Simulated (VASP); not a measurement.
# Cu (R-3m) in VASP: a series of runs

Cu is run at these levels: PBEsol; tasks: single point, relaxation of cell and atoms.

Program: VASP 6.6.1. These are calculated values, not measurements. Logs are shortened: lines on timing, memory, paths and dates and some standing lists are left out, and cuts for length are marked.

## Step 1: The cell of the first run

The structure is trigonal, space group R-3m (No. 166). The conventional cell has a = 2.701 Å, b = 2.701 Å, c = 5.231 Å, α = 90.00°, β = 90.00°, γ = 120.00°. Cu (site symmetry -3m) has 12 Cu at 2.34 to 2.70 Å within 3.1 Å.

## Step 2: Single point, PBEsol

INCAR

```
PREC = Accurate
ENCUT = 600
EDIFF = 1E-6
ISMEAR = 0
SIGMA = 0.1
LREAL = False
LASPH = True
NELM = 120
ALGO = Normal
ISIF = 2
LWAVE = False
LCHARG = False
GGA = PS
NBANDS = 12
GGA_COMPAT = False
```

KPOINTS

```
regular mesh
0
Gamma
  9 9 9
```

POSCAR

```
Cu
1.0
    1.3502658224      0.7795763361      1.7436376031
   -1.3502658224      0.7795763361      1.7436376031
    0.0000000000     -1.5591526721      1.7436376031
Cu
1
Direct
    0.0000000000      0.0000000000      0.0000000000
```

Potentials or basis: VASP PAW PBE potentials, release 64 (Cu).

On the command line:

```sh
$ cat potpaw_PBE.64/Cu/POTCAR > POTCAR
$ mpirun -np 1 vasp_std > vasp.out
```

OUTCAR:

```text
PREC = Accurate
   ENCUT = 600
   EDIFF = 1E-6
   ISMEAR = 0
   LREAL = False
   LASPH = True
   NELM = 120
   ISIF = 2
   GGA = PS

 ion  position               nearest neighbor table
   1  0.000  0.000  0.000-

  LATTYP: Found a trigonal (rhomboedric) cell.
 ALAT       =     2.3390658704
 COS(alpha) =     0.3335253405

  Lattice vectors:

 A1 = (   1.3502658224,   0.7795763361,   1.7436376031)
 A2 = (  -1.3502658224,   0.7795763361,   1.7436376031)
 A3 = (   0.0000000000,  -1.5591526721,   1.7436376031)

Analysis of symmetry for initial positions (statically):
=====================================================================
 Subroutine PRICEL returns:
 Original cell was already a primitive cell.

 Routine SETGRP: Setting up the symmetry group for a
 trigonal (rhombohedral) supercell.

 Subroutine GETGRP returns: Found 12 space group operations
 (whereof 12 operations were pure point group operations)
 out of a pool of 12 trial point group operations.

The static configuration has the point symmetry D_3d.

Analysis of symmetry for dynamics (positions and initial velocities):
=====================================================================
 Subroutine PRICEL returns:
 Original cell was already a primitive cell.

 Routine SETGRP: Setting up the symmetry group for a
 trigonal (rhombohedral) supercell.

 Subroutine GETGRP returns: Found 12 space group operations
 (whereof 12 operations were pure point group operations)
 out of a pool of 12 trial point group operations.

The dynamic configuration has the point symmetry D_3d.

 Subroutine INISYM returns: Found 12 space group operations
 (whereof 12 operations are pure point group operations),
 and found     1 'primitive' translations

----------------------------------------------------------------------------------------

                                     Primitive cell

  volume of cell :      11.0125

  direct lattice vectors                    reciprocal lattice vectors
     1.350265822  0.779576336  1.743637603     0.370297457  0.213791336  0.191171223
    -1.350265822  0.779576336  1.743637603    -0.370297457  0.213791336  0.191171223
     0.000000000 -1.559152672  1.743637603     0.000000000 -0.427582673  0.191171223

  length of vectors
     2.339065870  2.339065870  2.339065870     0.468373119  0.468373119  0.468373119

  position of ions in fractional coordinates (direct lattice)
     0.000000000  0.000000000  0.000000000

  ion indices of the primitive-cell ions
   primitive index   ion index
                 1           1

----------------------------------------------------------------------------------------

 KPOINTS: regular mesh

Automatic generation of k-mesh.
 Grid dimensions read from file:
 generate k-points for:    9    9    9

 Generating k-lattice:

  Cartesian coordinates                     Fractional coordinates (reciprocal lattice)
     0.041144162  0.023754593  0.021241247     0.111111111  0.000000000  0.000000000
    -0.041144162  0.023754593  0.021241247     0.000000000  0.111111111  0.000000000
     0.000000000 -0.047509186  0.021241247    -0.000000000 -0.000000000  0.111111111

  Length of vectors
     0.052041458  0.052041458  0.052041458

  Shift w.r.t. Gamma in fractional coordinates (k-lattice)
     0.000000000  0.000000000  0.000000000

 Subroutine IBZKPT returns following result:
 ===========================================

 Found     85 irreducible k-points:

 Following reciprocal coordinates:
            Coordinates               Weight
  0.000000  0.000000  0.000000      1.000000
  0.111111 -0.000000 -0.000000      6.000000
  0.222222  0.000000 -0.000000      6.000000
  0.333333  0.000000  0.000000      6.000000
  0.444444  0.000000 -0.000000      6.000000
  0.111111  0.111111 -0.000000      6.000000
[... 16 lines left out ...]
 -0.333333  0.333333  0.000000      6.000000
  0.444444  0.444444 -0.000000      6.000000
 [... further k-points ...]
   k-points           NKPTS =     85   k-points in BZ     NKDIM =     85   number of bands    NBANDS=     12
   number of dos      NEDOS =    301   number of ions     NIONS =      1
   total plane-waves  NPLWV =   8000
   dimension x,y,z NGX =    20 NGY =   20 NGZ =   20
   dimension x,y,z NGXF=    40 NGYF=   40 NGZF=   40
   ions per type =               1
   NGX,Y,Z   is equivalent  to a cutoff of  14.21, 14.21, 14.21 a.u.
   NGXF,Y,Z  is equivalent  to a cutoff of  28.43, 28.43, 28.43 a.u.
 SYSTEM =  unknown system
   PREC   = accura    normal or accurate (medium, high low for compatibility)
   ISTART =      0    job   : 0-new  1-cont  2-samecut
   ICHARG =      2    charge: 1-file 2-atom 10-const
   ISPIN  =      1    spin polarized calculation?
   LNONCOLLINEAR =      F non collinear calculations
   LSORBIT =      F    spin-orbit coupling
   LASPH  =      T    aspherical Exc in radial PAW
   ENCUT  =  600.0 eV  44.10 Ry    6.64 a.u.   4.67  4.67  4.67*2*pi/ulx,y,z
[... 64 lines left out ...]
      7      29.6223      0.00000
      8      31.2762      0.00000
      9      31.2762      0.00000
     10      34.3983      0.00000
     11      34.3983      0.00000
     12      38.1510      0.00000

 k-point     2 :       0.1111   -0.0000   -0.0000
  band No.  band energies     occupation
      1      -1.1900      2.00000
      2       4.3274      2.00000
      3       4.3400      2.00000
      4       5.9658      2.00000
      5       6.1784      2.00000
      6       6.2079      2.00000
      7      26.3032      0.00000
      8      30.3204      0.00000
      9      31.0497      0.00000
     10      35.2870      0.00000
     11      36.4566      0.00000
     12      41.2369      0.00000

 k-point     3 :       0.2222    0.0000   -0.0000
  band No.  band energies     occupation
      1       0.0157      2.00000
      2       4.3700      2.00000
      3       4.4384      2.00000
      4       6.0015      2.00000
      5       6.1008      2.00000
      6       6.2085      2.00000
      7      20.8662      0.00000
      8      30.3952      0.00000
      9      30.8245      0.00000
     10      37.0837      0.00000
     11      37.6379      0.00000
     12      40.2124      0.00000

 k-point     4 :       0.3333    0.0000    0.0000
  band No.  band energies     occupation
      1       1.6250      2.00000
      2       4.3443      2.00000
      3       4.7780      2.00000
      4       5.9835      2.00000
      5       6.1081      2.00000
      6       6.3997      2.00000
      7      15.9574      0.00000
      8      30.3210      0.00000
      9      30.9046      0.00000
     10      36.2037      0.00000
     11      37.6025      0.00000
     12      39.2910      0.00000

 k-point     5 :       0.4444    0.0000   -0.0000
  band No.  band energies     occupation
      1       2.5881      2.00000
      2       4.2866      2.00000
      3       5.9221      2.00000
      4       6.0206      2.00000
      5       6.1659      2.00000
      6       6.5959      2.00000
      7      12.2446      0.00000
      8      30.1772      0.00000
      9      31.2006      0.00000
     10      34.6548      0.00000
     11      36.8257      0.00000
     12      38.5540      0.00000
[... 228 lines left out ...]
      1       3.0850      2.00000
      2       3.6461      2.00000
      3       5.9208      2.00000
      4       6.3079      2.00000
      5       6.5068      2.00000
      6       8.2535      0.47214
      7      17.1616      0.00000
      8      20.2237      0.00000
      9      27.0494      0.00000
     10      27.7285      0.00000
     11      33.6976      0.00000
     12      45.0036      0.00000

 k-point    22 :      -0.4444    0.3333    0.0000
  band No.  band energies     occupation
      1       3.4567      2.00000
      2       3.6017      2.00000
      3       5.6039      2.00000
      4       6.2497      2.00000
      5       6.4810      2.00000
      6      11.1454      0.00000
      7      13.3071      0.00000
      8      18.0986      0.00000
      9      28.1715      0.00000
     10      30.8418      0.00000
     11      34.1523      0.00000
     12      43.3355      0.00000

 k-point    23 :      -0.3333    0.3333    0.0000
  band No.  band energies     occupation
      1       3.5672      2.00000
      2       3.8533      2.00000
      3       5.1087      2.00000
      4       6.1459      2.00000
      5       6.3146      2.00000
      6      10.0796      0.00000
      7      14.2597      0.00000
      8      17.4094      0.00000
      9      29.8410      0.00000
     10      32.4402      0.00000
     11      37.7211      0.00000
     12      41.3665      0.00000

 k-point    24 :       0.4444    0.4444   -0.0000
  band No.  band energies     occupation
      1       2.9821      2.00000
      2       3.4982      2.00000
      3       6.3513      2.00000
      4       6.5201      2.00000
      5       6.9765      2.00000
      6       9.1183      0.00000
      7      17.4749      0.00000
      8      18.5669      0.00000
      9      24.6430      0.00000
     10      26.8277      0.00000
     11      32.9863      0.00000
     12      47.9347      0.00000

 [... further k-points ...]

------------------------ aborting loop because EDIFF is reached ----------------------------------------

  FORCE on cell =-STRESS in cart. coord.  units (eV):
  Direction    XX          YY          ZZ          XY          YZ          ZX
  --------------------------------------------------------------------------------------
  -------------------------------------------------------------------------------------
  Total        0.2053238      0.2053238      2.6277090      0.0000000      0.0000000      0.0000000
  in kB       29.8720093     29.8720093    382.2983732      0.0000000      0.0000000      0.0000000
  external PRESSURE =     147.3474639 kB  Pullay stress =       0.0000000 kB

 VOLUME and BASIS-vectors are now :
 -----------------------------------------------------------------------------
  energy-cutoff  :      600.00
  volume of cell :       11.01
      direct lattice vectors                 reciprocal lattice vectors
     1.350265822  0.779576336  1.743637603     0.370297457  0.213791336  0.191171223
    -1.350265822  0.779576336  1.743637603    -0.370297457  0.213791336  0.191171223
     0.000000000 -1.559152672  1.743637603     0.000000000 -0.427582673  0.191171223

 POSITION                                       TOTAL-FORCE (eV/Angst)
 -----------------------------------------------------------------------------------
      0.00000      0.00000      0.00000         0.000000      0.000000      0.000000
 -----------------------------------------------------------------------------------
    total drift:                               -0.000000      0.000000      0.000000

  FREE ENERGIE OF THE ION-ELECTRON SYSTEM (eV)
  ---------------------------------------------------
  free  energy   TOTEN  =        -4.0834551434 eV

  energy  without entropy=       -4.0817312999  energy(sigma->0) =       -4.08259322
```

It took 7.4 s on 1 thread of Intel Xeon Platinum 8488C (Sapphire Rapids), shared host; peak memory 0.13 GiB.

What came out:

```
Free energy            : -4.0835 eV
Pressure               : 14.7 GPa
Band gap on the k mesh : zero (an odd number of electrons rules out a gap without spin polarisation)
```

Stress tensor (GPa, compression positive):
```
 2.99  0.00  0.00
 0.00  2.99  0.00
 0.00  0.00 38.23
```

Caveat: the cell stands under pressure; the PAW data sets were made with another functional, which shifts forces and pressure a little.

## Step 3: Relaxation of cell and atoms, PBEsol

INCAR

```
SYSTEM = Cu
PREC = Accurate
ENCUT = 600
EDIFF = 1E-7
ISMEAR = 0
SIGMA = 0.1
LREAL = .FALSE.
LASPH = .TRUE.
NELM = 120
ALGO = Normal
ISIF = 3
LWAVE = .FALSE.
LCHARG = .FALSE.
GGA = PS
IBRION = 2
NSW = 90
EDIFFG = -0.04
GGA_COMPAT = .FALSE.
NELMIN = 4
```

KPOINTS

```
regular mesh
0
G
  9 9 9
  0 0 0
```

POSCAR is that of step 2.

Potentials or basis: VASP PAW PBE potentials, release 64 (Cu).

On the command line:

```sh
$ cat potpaw_PBE.64/Cu/POTCAR > POTCAR
$ mpirun -np 1 vasp_std > vasp.out
```

It took 34 s on 1 thread of Intel Xeon Platinum 8488C (Sapphire Rapids), shared host; peak memory 0.14 GiB.

Results (log left out):

```yaml
Free_energy: -4.3214 eV
Relaxed_volume: 11.36 Å³/atom
Relaxed_cell: a = 2.522 Å, b = 2.522 Å, c = 2.522 Å, α = 60.06°, β = 60.06°, γ = 60.06°
Space_group_after_relaxing_to_0.1_Å: Fm-3m (No. 225)
Energy_gained_by_relaxing: 237.9 meV/atom
Ionic_steps: 8
Pressure_after_relaxing: 0.0 GPa
Band_gap_on_the_k_mesh: zero (an odd number of electrons rules out a gap without spin polarisation)
```

The path:
| step | energy change (eV) | largest force (eV/Å) | pressure (GPa) | volume (Å³) |
| --- | --- | --- | --- | --- |
| 1 | 0.0000 | 0.0000 | 14.65 | 11.01 |
| 2 | -0.1225 | 0.0000 | -11.77 | 12.64 |
| 3 | -0.1252 | 0.0000 | -8.94 | 12.38 |
| 4 | -0.2251 | 0.0000 | -5.35 | 11.79 |
| 5 | -0.2360 | 0.0000 | -2.89 | 11.56 |
| 6 | -0.2362 | 0.0000 | -2.51 | 11.54 |
| 7 | -0.2373 | 0.0000 | 1.51 | 11.26 |
| 8 | -0.2379 | 0.0000 | 0.01 | 11.36 |

Final structure:
```
Cu
1.0
     1.26218    0.72872    2.05811
    -1.26218    0.72872    2.05811
     0.00000   -1.45744    2.05811
Cu
1
Cartesian
  0.0000 -1.4574 2.0581
```

Levels at points of the mesh, in eV from the Fermi level:
```
           k point  band 3  band 4  band 5  band 6  band 7  band 8  band 9
(0.00, 0.00, 0.00)   -3.20   -3.20   -2.32   -2.32   22.84   25.73   25.80
```

Caveat: the PAW data sets were made with another functional, which shifts forces and pressure a little.

## Step 4: Relaxation of cell and atoms, PBEsol

INCAR

```
SYSTEM = Cu
ALGO     = Normal         ! electronic algorithm
EDIFF    = 1E-7           ! SCF threshold, eV
EDIFFG   = -0.04          ! ionic threshold
ENCUT    = 600            ! plane-wave cutoff, eV
GGA      = PS             ! functional
GGA_COMPAT= .False.      
IBRION   = 2              ! ionic algorithm
ISIF     = 3              ! what is computed and relaxed
ISMEAR   = 0              ! smearing method
LASPH    = .True.         ! aspherical terms in the spheres
LCHARG   = .False.        ! write CHGCAR
LREAL    = .False.        ! projectors in reciprocal space
LWAVE    = .False.        ! write WAVECAR
NELM     = 120            ! most SCF steps
NELMIN   = 4            
NSW      = 90             ! ionic steps
PREC     = Accurate       ! precision mode
SIGMA    = 0.1            ! smearing width, eV
```

KPOINTS

```
k-points
0
Gamma
  6 6 6
  0 0 0
```

POSCAR

```
Cu
1.0
    1.5501307534      0.8949684078      2.8745316323
   -1.5501307534      0.8949684078      2.8745316323
    0.0000000000     -1.7899368155      2.8745316323
Cu
2
Direct
    0.2275400000      0.2275400000      0.2275400000
    0.7724600000      0.7724600000      0.7724600000
```

On the command line:

```sh
$ cat potpaw_PBE.64/Cu/POTCAR > POTCAR
$ mpirun -np 1 vasp_std > vasp.out
```

It took 4.7 min on 1 thread of Intel Xeon Platinum 8488C (Sapphire Rapids), shared host; peak memory 0.17 GiB.

It converged, with:

| Property | Result |
| --- | --- |
| Free energy | -8.5427 eV |
| Relaxed volume | 11.37 Å³/atom |
| Relaxed cell | a = 4.308 Å, b = 4.308 Å, c = 4.308 Å, α = 34.38°, β = 34.38°, γ = 34.38° |
| Space group after relaxing (to 0.1 Å) | Fm-3m (No. 225) |
| Energy gained by relaxing | 952.6 meV/atom |
| Ionic steps | 30 |
| Pressure after relaxing | 0.2 GPa |
| Largest force after relaxing | 0.032 eV/Å |
| Band gap on the k mesh | zero (bands 11 and 12 overlap by 5.49 eV) |

Forces in eV/Å, atoms in the order of the input:
```
Cu   0.000  0.000  0.032
Cu   0.000  0.000 -0.032
```

The path:
```tsv
step	energy change (eV)	largest force (eV/Å)	pressure (GPa)	volume (Å³)
1	0.0000	4.5476	30.05	23.93
2	-0.5724	0.1845	-15.41	32.56
3	-0.8448	0.7964	-7.27	28.56
4	-0.8454	0.8500	-6.83	28.43
5	-0.8454	0.8952	-6.43	28.33
6	-0.9834	0.3367	-2.37	26.71
7	-1.0131	0.1936	1.63	25.73
8	-1.1071	0.4447	0.91	25.58
9	-1.3979	1.3144	-0.81	24.80
10	-1.4305	3.0027	18.53	21.91
11	-1.5723	2.3413	2.87	23.55
12	-1.5486	2.7716	10.04	22.66
13	-1.5743	2.6191	6.70	23.03
14	-1.5960	2.5066	6.04	23.05
15	-1.6357	2.1911	4.72	23.08
16	-1.6074	1.5964	4.12	23.05
17	-1.6440	2.0229	4.26	23.09
18	-1.6660	1.9338	3.38	23.14
19	-1.7239	1.6715	0.95	23.29
20	-1.8051	1.1795	-2.90	23.57
21	-1.8344	0.2100	-6.83	24.10
22	-1.8437	0.5540	-6.08	23.93
23	-1.8667	0.4319	-4.33	23.57
24	-1.8936	0.0798	0.75	22.74
25	-1.8938	0.0310	1.45	22.64
26	-1.8987	0.0106	0.83	22.70
27	-1.9040	0.1007	-0.61	22.86
28	-1.9041	0.1071	-0.68	22.87
29	-1.9049	0.0635	-0.18	22.79
30	-1.9051	0.0318	0.21	22.73
```

Final structure:
```
CELL_PARAMETERS angstrom
1.27306 0.73500 4.04952
-1.27306 0.73500 4.04952
0.00000 -1.47000 4.04952
ATOMIC_POSITIONS crystal
Cu 0.24985 0.24985 0.24985
Cu 0.75015 0.75015 0.75015
```

Levels at points of the mesh, in eV from the Fermi level:
```tsv
k point	band 9	band 10	band 11	band 12	band 13	band 14
(0.00, 0.00, 0.00)	-2.16	-1.54	-1.54	-0.80	4.42	21.09
(0.50, 0.00, 0.00)	-1.55	-1.55	0.99	1.00	7.05	7.07
(0.50, 0.50, 0.00)	-1.42	-1.40	-1.12	1.54	3.92	7.48
(0.50, 0.50, 0.50)	-2.13	-2.13	-2.12	-2.12	13.52	13.57
```

Caveat: the k points lie up to 0.48 Å⁻¹ apart in the final cell, too coarse for converged energies and pressures of a metal; a cell axis changed by over 15 % at a fixed basis, so the end point is rough; the PAW data sets were made with another functional, which shifts forces and pressure a little.

## Step 5: Summary

```csv
task,cell,k mesh,gap on the mesh (eV),pressure (GPa),relaxed volume (Å³/atom)
single point,"a = 2.339 Å, angles 70.5°, 1 atom, atomic positions A",9 × 9 × 9,none,14.7,-
relaxation of cell and atoms,"relaxed from a = 2.339 Å, angles 70.5°, 1 atom, atomic positions A",9 × 9 × 9,none,0.0,11.36
relaxation of cell and atoms,"relaxed from a = 3.386 Å, angles 54.5°, 2 atoms, atomic positions B",6 × 6 × 6,none,0.2,11.37
```

Alike in all rows: level PBEsol; potentials or basis VASP PAW PBE potentials, release 64 (Cu); no spin polarisation; cutoff (eV) 600; smearing gaussian 0.1 eV.

Caveats: some runs use coarse meshes; the PAW data sets were made with another functional, which shifts forces and pressure a little; the cell stands under pressure (at least some runs); a cell axis changed by over 15 % at a fixed basis, so the end point is rough (at least some runs).

Absolute energies hang on the potentials; compare differences alone.
